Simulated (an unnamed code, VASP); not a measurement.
## V in VASP and in the unnamed code

```
V
1.0
    -1.51435    1.51435    1.51435
     1.51435   -1.51435    1.51435
     1.51435    1.51435   -1.51435
V
1
Direct
  0.00000 0.00000 0.00000
```

Alike in both runs: task single point; functional r2SCAN; dispersion D3(BJ); k mesh 12 × 12 × 12; occupations fermi-dirac, width 0.05 eV; collinear spin.

```csv
,VASP,unnamed code
version,VASP 6.6.1,unnamed code
potentials or method,"VASP PAW PBE potentials, release 64 (V_sv)",unnamed-code PAW
plane-wave cutoff (eV),520,500
valence electrons in the cell,13,13
```

```csv
,VASP,unnamed code,unnamed code less VASP
gap on the k mesh at the Fermi level (eV),none,none,-
pressure (GPa),-11.1,-10.3,+0.78
net moment per atom (μB),0.00,0.54,+0.541
size of the moment on the site where the two differ most (μB),0.00,0.44,+0.441
```

The net moments are unlike, so the other rows may belong to different states. VASP's potentials were made for PBE, not for r2SCAN. Site moments also hang on the region over which each program counts them. A gap of «none» marks a metal or a gap that the smearing closes.

Noted on the unnamed code's run: the magnetic or orbital state may not be the lowest.

Time and hardware:

|  | VASP | unnamed code |
| --- | --- | --- |
| wall time | not given | 6.3 s |
| run on | 1 core | 2 threads |
| processor | Intel Xeon 6975P-C (Granite Rapids) | Arm Neoverse N1 |
| launch command | `mpirun -np 1 vasp_std > vasp.out` | `dft run input.yaml --threads 2 --pin off --max-ram 5120MiB --backend cpu --events-out ev --progress --plain --runs-dir out` |

Each run was timed once on a host shared with other jobs, which can slow it. A run may also have computed things that aren't shown. The unnamed code was a development build.
